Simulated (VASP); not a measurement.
# MgO (Fm-3m) in VASP: a series of runs

The runs below take MgO through vibrations by perturbation theory, elastic constants, with PBE.

Everything below comes from runs of VASP 6.6.1. Logs are shortened: lines on timing, memory, paths and dates and some standing lists are left out, and cuts for length are marked.

**1. The cell of the first run**

The structure is cubic, space group Fm-3m (No. 225). Conventional cell: a = 4.254 Å, b = 4.254 Å, c = 4.254 Å, α = 90.00°, β = 90.00°, γ = 90.00°. Mg (site symmetry m-3m) has 6 O at 2.13 Å within 2.8 Å. O (site symmetry m-3m) has 6 Mg at 2.13 Å within 2.8 Å.

**2. Vibrations by perturbation theory, PBE**

Contents of INCAR:

```
SYSTEM = MgO
PREC = Accurate
ENCUT = 520
EDIFF = 1E-8
ISMEAR = 0
SIGMA = 0.01
LREAL = .FALSE.
LASPH = .TRUE.
NELM = 80
ALGO = Normal
ISIF = 2
LWAVE = .FALSE.
LCHARG = .FALSE.
GGA = PE
IBRION = 8
NSW = 1
LEPSILON = .TRUE.
```

Contents of KPOINTS:

```
Automatic mesh
0
G
  12 12 12
  0 0 0
```

Contents of POSCAR:

```
MgO
1.0
    0.0000000000      2.1268996276      2.1268996276
    2.1268996276      0.0000000000      2.1268996276
    2.1268996276      2.1268996276      0.0000000000
Mg O
1 1
Direct
    0.5000000000      0.5000000000      0.5000000000
    0.0000000000      0.0000000000      0.0000000000
```

Potentials or basis: VASP PAW PBE potentials, release 64 (Mg, O).

Started as:

```console
cat potpaw_PBE.64/Mg/POTCAR potpaw_PBE.64/O/POTCAR > POTCAR
mpirun -np 1 vasp_std > vasp.out
```

OUTCAR:

```text
SYSTEM = MgO
   PREC = Accurate
   ENCUT = 520
   EDIFF = 1E-8
   ISMEAR = 0
   LREAL = .FALSE.
   LASPH = .TRUE.
   NELM = 80
   ISIF = 2
   GGA = PE
   IBRION = 8
   NSW = 1
   LEPSILON = .TRUE.

 ion  position               nearest neighbor table
   1  0.500  0.500  0.500-   2 2.13   2 2.13   2 2.13   2 2.13   2 2.13   2 2.13
   2  0.000  0.000  0.000-   1 2.13   1 2.13   1 2.13   1 2.13   1 2.13   1 2.13

  LATTYP: Found a face centered cubic cell.
 ALAT       =     4.2537992552

  Lattice vectors:

 A1 = (   0.0000000000,   2.1268996276,   2.1268996276)
 A2 = (   2.1268996276,   0.0000000000,   2.1268996276)
 A3 = (   2.1268996276,   2.1268996276,   0.0000000000)

Analysis of symmetry for initial positions (statically):
=====================================================================
 Subroutine PRICEL returns:
 Original cell was already a primitive cell.

 Routine SETGRP: Setting up the symmetry group for a
 face centered cubic supercell.

 Subroutine GETGRP returns: Found 48 space group operations
 (whereof 48 operations were pure point group operations)
 out of a pool of 48 trial point group operations.

The static configuration has the point symmetry O_h .

Analysis of symmetry for dynamics (positions and initial velocities):
=====================================================================
 Subroutine PRICEL returns:
 Original cell was already a primitive cell.

 Routine SETGRP: Setting up the symmetry group for a
 face centered cubic supercell.

 Subroutine GETGRP returns: Found 48 space group operations
 (whereof 48 operations were pure point group operations)
 out of a pool of 48 trial point group operations.

The dynamic configuration has the point symmetry O_h .

 Subroutine INISYM returns: Found 48 space group operations
 (whereof 48 operations are pure point group operations),
 and found     1 'primitive' translations

[... 495 lines left out ...]
    -0.00411  0.00000  0.00000
     0.00000  0.00689 -0.00000
     0.00000 -0.00000  0.00689

 MACROSCOPIC STATIC DIELECTRIC TENSOR (including local field effects in DFT)
 ------------------------------------------------------
           3.170160    -0.000000    -0.000000
           0.000000     3.170160    -0.000000
           0.000000     0.000000     3.170160
 ------------------------------------------------------

 PIEZOELECTRIC TENSOR (including local field effects)  for field in x, y, z        (e  Angst)
          XX          YY          ZZ          XY          YZ          ZX
  --------------------------------------------------------------------------------
  x     0.00000     0.00000     0.00000     0.00000     0.00000     0.00000
  y     0.00000     0.00000     0.00000     0.00000     0.00000     0.00000
  z     0.00000     0.00000     0.00000     0.00000     0.00000     0.00000

 PIEZOELECTRIC TENSOR (including local field effects)  for field in x, y, z        (C/m^2)
          XX          YY          ZZ          XY          YZ          ZX
  --------------------------------------------------------------------------------
  x     0.00000     0.00000     0.00000     0.00000     0.00000     0.00000
  y     0.00000     0.00000     0.00000     0.00000     0.00000     0.00000
  z     0.00000     0.00000     0.00000     0.00000     0.00000     0.00000

 BORN EFFECTIVE CHARGES (including local field effects) (in |e|, cummulative output)
 ---------------------------------------------------------------------------------
 ion    1
    1     1.98148     0.00000     0.00000
    2     0.00000     1.98148     0.00000
    3    -0.00000     0.00000     1.98148
 ion    2
    1    -1.98148     0.00000     0.00000
    2    -0.00000    -1.98148     0.00000
    3     0.00000     0.00000    -1.98148

 INTERNAL STRAIN TENSOR FOR ION    2 for displacements in x,y,z  (eV/Angst):
          X           Y           Z          XY          YZ          ZX
  --------------------------------------------------------------------------------
  x     0.00000     0.00000     0.00000     0.00000     0.00000     0.00000
  y     0.00000     0.00000     0.00000     0.00000     0.00000     0.00000
  z     0.00000     0.00000     0.00000     0.00000     0.00000     0.00000

 SECOND DERIVATIVES (NOT SYMMETRIZED)
 ------------------------------------
               1X          1Y          1Z          2X          2Y          2Z
  1X    -4.790481    0.000000    0.000000    4.790481    0.000000    0.000000
  1Y     0.000000   -4.790481    0.000000    0.000000    4.790481    0.000000
  1Z     0.000000    0.000000   -4.790481    0.000000    0.000000    4.790481
  2X     4.809146    0.000000    0.000000   -4.809146    0.000000    0.000000
  2Y     0.000000    4.809146    0.000000    0.000000   -4.809146    0.000000
  2Z     0.000000    0.000000    4.809146    0.000000    0.000000   -4.809146

 Eigenvectors and eigenvalues of the dynamical matrix
 ----------------------------------------------------

   1 f  =   11.028634 THz    69.294952 2PiTHz  367.875637 cm-1    45.610745 meV
             X         Y         Z           dx          dy          dz
      2.126900  2.126900  2.126900     0.598712    0.191018    0.033154
      0.000000  0.000000  0.000000    -0.739349   -0.235889   -0.040941
[... 21 lines left out ...]
   6 f/i=    0.010487 THz     0.065893 2PiTHz    0.349815 cm-1     0.043372 meV
             X         Y         Z           dx          dy          dz
      2.126900  2.126900  2.126900     0.017126   -0.021195    0.776669
      0.000000  0.000000  0.000000     0.013868   -0.017163    0.628932

--------------------------------------------------------------------------------------------------------

 MACROSCOPIC STATIC DIELECTRIC TENSOR IONIC CONTRIBUTION
 ------------------------------------------------------
           7.692203     0.000000    -0.000000
           0.000000     7.692203    -0.000000
          -0.000000    -0.000000     7.692203
 ------------------------------------------------------

 ELASTIC MODULI CONTR FROM IONIC RELAXATION (kBar)
 Direction    XX          YY          ZZ          XY          YZ          ZX
 --------------------------------------------------------------------------------
 XX           0.0000      0.0000      0.0000      0.0000      0.0000      0.0000
 YY           0.0000      0.0000      0.0000      0.0000      0.0000      0.0000
 ZZ           0.0000      0.0000      0.0000      0.0000      0.0000      0.0000
 XY           0.0000      0.0000      0.0000      0.0000      0.0000      0.0000
 YZ           0.0000      0.0000      0.0000      0.0000      0.0000      0.0000
 ZX           0.0000      0.0000      0.0000      0.0000      0.0000      0.0000
 --------------------------------------------------------------------------------

 PIEZOELECTRIC TENSOR IONIC CONTR  for field in x, y, z        (C/m^2)
          XX          YY          ZZ          XY          YZ          ZX
  --------------------------------------------------------------------------------
  x     0.00000     0.00000     0.00000     0.00000     0.00000     0.00000
  y     0.00000     0.00000     0.00000     0.00000     0.00000     0.00000
  z     0.00000     0.00000     0.00000     0.00000     0.00000     0.00000
```

OSZICAR:

```text
N       E                     dE             d eps       ncg     rms          rms(c)
DAV:   1     0.117875266645E+02    0.11788E+02   -0.39899E+03  1176   0.881E+02
DAV:   2    -0.131917499150E+02   -0.24979E+02   -0.24188E+02  1552   0.127E+02
DAV:   3    -0.134680870794E+02   -0.27634E+00   -0.27634E+00  1408   0.160E+01
DAV:   4    -0.134683749672E+02   -0.28789E-03   -0.28789E-03  1600   0.522E-01
[... 122 lines left out ...]
RMM:   7    -0.360116465480E+00    0.10215E-04   -0.18139E-08  4380   0.156E-03    0.130E-04
RMM:   8    -0.360116734532E+00   -0.26905E-06   -0.11211E-09  4180   0.155E-04    0.262E-05
RMM:   9    -0.360116915645E+00   -0.18111E-06   -0.10495E-09  4467   0.901E-05    0.492E-06
RMM:  10    -0.360116899041E+00    0.16604E-07   -0.10285E-09  4134   0.223E-05    0.135E-06
RMM:  11    -0.360116900668E+00   -0.16262E-08   -0.99154E-10  3807   0.183E-05    0.172E-07
 Linear response finished
```

It took 3.8 min on 1 thread of Intel Xeon 8259CL, shared host; peak memory 0.21 GiB.

Results:

- Electronic dielectric tensor (diagonal): 3.17
- Born charges (mean of the diagonal): Mg +1.98; O -1.98 e
- Highest phonon frequency at Γ, LO-TO splitting left out: 368 cm⁻¹

Phonon frequencies in cm⁻¹ (negative: imaginary):
| q point | frequencies |
| --- | --- |
| (0.000, 0.000, 0.000) | 0 0 0 368 368 368 |

Electronic dielectric tensor:
```
3.17 0.00 0.00
0.00 3.17 0.00
0.00 0.00 3.17
```

Born effective charge tensors (e):
atom 1, Mg
```
1.98 0.00 0.00
0.00 1.98 0.00
0.00 0.00 1.98
```
atom 2, O
```
-1.98  0.00  0.00
 0.00 -1.98  0.00
 0.00  0.00 -1.98
```

**3. Elastic constants, PBE**

Contents of INCAR:

```
SYSTEM = MgO
  PREC = Accurate
  ENCUT = 600
  EDIFF = 1E-8
  ISMEAR = 0
  SIGMA = 0.01
  LREAL = .FALSE.
  LASPH = .TRUE.
  NELM = 60
  ALGO = Normal
  ISIF = 3
  LWAVE = .FALSE.
  LCHARG = .FALSE.
  GGA = PE
  IBRION = 6
  NFREE = 2
  POTIM = 0.015
  NSW = 1
```

KPOINTS is that of step 2.

POSCAR is that of step 2.

Potentials or basis: VASP PAW PBE potentials, release 64 (Mg, O).

Started as:

```console
cat potpaw_PBE.64/Mg/POTCAR potpaw_PBE.64/O/POTCAR > POTCAR
mpirun -np 1 vasp_std > vasp.out
```

It took 8.6 min on 1 thread of Intel Xeon 8259CL, shared host; peak memory 0.3 GiB.

The run converged. Its results:

| Property | Result |
| --- | --- |
| Elastic constants C11, C12, C44 | 266, 89, 142 GPa |
| Voigt bulk modulus | 148 GPa |
| Highest phonon frequency at Γ, LO-TO splitting left out | 368 cm⁻¹ |

Phonon frequencies in cm⁻¹ (negative: imaginary):
```
              q point        frequencies
(0.000, 0.000, 0.000)  0 0 0 368 368 368
```

Elastic tensor in Voigt notation (GPa, in the Cartesian axes of the cell as first typed):
```
266  89  89   0   0   0
 89 266  89   0   0   0
 89  89 266   0   0   0
  0   0   0 142   0   0
  0   0   0   0 142   0
  0   0   0   0   0 142
```

Clamped-ion elastic tensor (GPa):
```
266  89  89   0   0   0
 89 266  89   0   0   0
 89  89 266   0   0   0
  0   0   0 142   0   0
  0   0   0   0 142   0
  0   0   0   0   0 142
```

Pressure term: the cell is under a tension of 0.97 GPa (a pressure of −0.97 GPa), the mean of the first three numbers on the first "in kB" line of OUTCAR. By the convention of its IBRION = 6 tables, VASP leaves the pressure out of the nine constants of the upper-left block (C11, C12, …, C33). The slopes of stress against strain, which give the moduli and decide stability, include it. So 0.97 GPa was taken from those nine, and the others, such as C44, are unchanged. That makes C11 266 GPa in place of 267, and the Voigt bulk modulus 148 GPa in place of 149.
